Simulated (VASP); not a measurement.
Write the native input for VASP 6.6.1 that does the following.

```yaml
Task: single point
Functional: LDA
Potentials_or_basis: VASP PAW LDA potentials, release 64 (C)
Cutoff: 520 eV
k_mesh: 24 × 24 × 16
Occupations: gaussian, width 0.1 eV
Spin: no spin polarisation
Dipole_correction: no
Further_INCAR_settings: ALGO = Normal; EDIFF = 1e-06; NBANDS = 11
```

The structure of C lies in POSCAR:

```
C
1.0
    2.3892468493      0.0000000000      0.0000000000
   -1.1946234247      2.0691484674      0.0000000000
    0.0000000000      0.0000000000      2.6196186905
C
2
Direct
    0.3333333333      0.6666666667      0.0000000000
    0.6666666667      0.3333333333      0.0000000000
```

One way to write it, as run:

INCAR

```
PREC = Accurate ; ENCUT = 520
EDIFF = 1E-6 ; ISMEAR = 0
SIGMA = 0.1 ; LREAL = False
LASPH = True ; NELM = 100
ALGO = Normal ; ISIF = 2
LWAVE = False ; LCHARG = True
GGA = CA ; LELF = True
LVHAR = True ; NBANDS = 11
```

KPOINTS

```
Automatic mesh
0
Gamma
  24 24 16
```

Potentials or basis: VASP PAW LDA potentials, release 64 (C).

Run with:

```console
$ cat potpaw_LDA.64/C/POTCAR > POTCAR
$ mpirun -np 1 vasp_std > vasp.out
```

Results of the run:

The pressure is 41.1 GPa and the band gap on the k mesh is zero (bands 4 and 5 overlap by 4.71 eV).

Caveat: the cell stands under pressure.

Run time: 82 s on 1 thread of Intel Xeon 8259CL, with other jobs on the host, peak memory 0.16 GiB.
